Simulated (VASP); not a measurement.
Input of a VASP 6.6.1 run:

The input INCAR:

```
SYSTEM = BeB
ALGO = Normal
EDIFF = 1E-7
EDIFFG = -0.04
ENCUT = 600
GGA = PE
GGA_COMPAT = .False.
IBRION = 2
ISIF = 3
ISMEAR = 0
LASPH = .True.
LCHARG = .False.
LREAL = .False.
LWAVE = .False.
NELM = 120
NELMIN = 4
NSW = 90
PREC = Accurate
SIGMA = 0.1
```

File KPOINTS:

```
k-points
0
Gamma
  6 6 8
  0 0 0
```

The input POSCAR:

```
BeB
1.0
    2.4679588135      0.0000000000      0.0000000000
   -1.2339794067      2.1373150280      0.0000000000
    0.0000000000      0.0000000000      2.4071201609
Be B
1 1
Direct
    0.0000000000      0.0000000000      0.0000000000
    0.6666666667      0.3333333333      0.5000000000
```

Potentials or basis: VASP PAW PBE potentials, release 64 (Be, B).

Command:

```bash
$ cat potpaw_PBE.64/Be/POTCAR potpaw_PBE.64/B/POTCAR > POTCAR
$ mpirun -np 1 vasp_std > vasp.out
```

Question: Predict the band gap on the k mesh.

Answer: Zero (an odd number of electrons rules out a gap without spin polarisation).

Question: Estimate the space group after relaxing (to 0.1 Å).

Answer: P-6m2 (No. 187).

Question: Predict the relaxed cell.

Answer: a = 3.118 Å, b = 3.118 Å, c = 1.832 Å, α = 90.00°, β = 90.00°, γ = 120.00°.

Question: Estimate the relaxed volume.

Answer: 7.71 Å³/atom.

The path:
| step | energy change (eV) | largest force (eV/Å) | pressure (GPa) | volume (Å³) |
| --- | --- | --- | --- | --- |
| 1 | 0.0000 | 0.0000 | 37.88 | 12.70 |
| 2 | -0.3053 | 0.0000 | -0.33 | 15.66 |
| 3 | -0.3055 | 0.0000 | -1.09 | 15.75 |
| 4 | -0.3619 | 0.0000 | -1.15 | 15.80 |
| 5 | -0.5081 | 0.0000 | -2.74 | 15.87 |
| 6 | -0.9725 | 0.0000 | -6.35 | 15.84 |
| 7 | -1.6380 | 0.0000 | 9.06 | 15.12 |
| 8 | -1.6839 | 0.0000 | -4.04 | 15.51 |
| 9 | -1.7338 | 0.0000 | 0.14 | 15.37 |
| 10 | -1.7344 | 0.0000 | 1.26 | 15.34 |
| 11 | -1.7261 | 0.0000 | -4.44 | 15.79 |
| 12 | -1.7349 | 0.0000 | 0.09 | 15.42 |

Caveat: the k points lie up to 0.43 Å⁻¹ apart in the final cell, too coarse for converged energies and pressures of a metal; the volume moved by over 15 % at a fixed basis, so the end points are rough; an odd number of electrons without spin polarisation forces a metal; a magnetic or distorted state may lie lower.

The PBE cell relaxation behind this (2 atoms in its input) took 18 s on one MPI rank of Intel Xeon 8481C. The host was shared with other jobs, which can slow a run.
